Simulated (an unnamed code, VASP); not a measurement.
One calculation of BN, two programs

INCAR

```
SYSTEM = BN
  PREC = Accurate
  ENCUT = 520
  EDIFF = 1E-6
  ISMEAR = 0
  SIGMA = 0.02
  LREAL = .False.
  LASPH = .True.
  NELM = 120
  ALGO = Normal
  ISIF = 2
  LWAVE = .False.
  LCHARG = .True.
  LDIPOL = .True.
  IDIPOL = 3
  DIPOL = 0.5 0.5 0.500
  GGA = PE
  IVDW = 12
  LELF = .True.
  LVHAR = .True.
  LVACPOTAV = .True.
  NBANDS = 11
  GGA_COMPAT = .False.
  NELMDL = -8
```

The input KPOINTS:

```
regular mesh
0
Gamma
  12 12 1
  0 0 0
```

The input POSCAR:

```
BN
1.0
    2.3680000000      0.0000000000      0.0000000000
   -1.1840000000      2.0507481562      0.0000000000
    0.0000000000      0.0000000000     28.0000000000
B N
1 1
Direct
    0.3333333333      0.6666666667      0.5101964286
    0.6666666667      0.3333333333      0.4898035714
```

Input for the unnamed code:

```yaml
crystal:
  lattice:
    - [2.368, 0.0, 0.0]
    - [-1.184, 2.0507481562, 0.0]
    - [0.0, 0.0, 28.0]
  atoms:
    - { symbol: B, position: [0.3333333333, 0.6666666667, 0.5101964286] }
    - { symbol: "N", position: [0.6666666667, 0.3333333333, 0.4898035714] }
  periodic: [true, true, false]
basis:
  ecutwfc: 420
kpoints:
  mp_grid: { grid: [12, 12, 1] }
hamiltonian:
  xc: pbe
  pseudopotentials: { kind: paw, paw: { folder: soft_1 } }
  dispersion: d3bj
scf:
  occupations: { method: gaussian, width: 0.02 }
output:
  forces: true
  stress: true
  eigenvalues: true
```

Alike in both runs: task single point; functional PBE; dispersion D3(BJ); k mesh 12 × 12 × 1; occupations gaussian, width 0.02 eV; no spin polarisation.

```csv
,VASP,unnamed code
version,VASP 6.6.1,unnamed code
potentials or method,"VASP PAW PBE potentials, release 64 (B, N), cutoff 520 eV","scalar-relativistic, plane waves, PAW"
valence electrons in the cell,8,8
```

|  | VASP | unnamed code | unnamed code less VASP |
| --- | --- | --- | --- |
| gap on the k mesh at the Fermi level (eV) | 0.36 | 0.36 | -0.006 |
| least direct gap on the mesh (eV) | 0.36 | 0.36 | -0.006 |
| rms of the force components (eV/Å) | 4.718 | 4.737 | +0.0188 |

Atom by atom the forces differ by 0.019 eV/Å (rms over components).

Run times:

|  | unnamed code | VASP |
| --- | --- | --- |
| wall time | 4.9 s | not given |
| run on | 1 thread | 1 core |
| processor | Arm Neoverse V2 | AMD EPYC 7R13 (Zen 3) |
| launch command | `dft run input.yaml --threads 1 --pin off --max-ram 3072MiB --backend cpu --events-out ev --progress --plain --runs-dir out` | `mpirun -np 1 vasp_std > vasp.out` |

Each run was timed once on a shared host, so it is rough. A time includes anything else that the run computed. The unnamed code was a development build. These times show the scale of the cost.
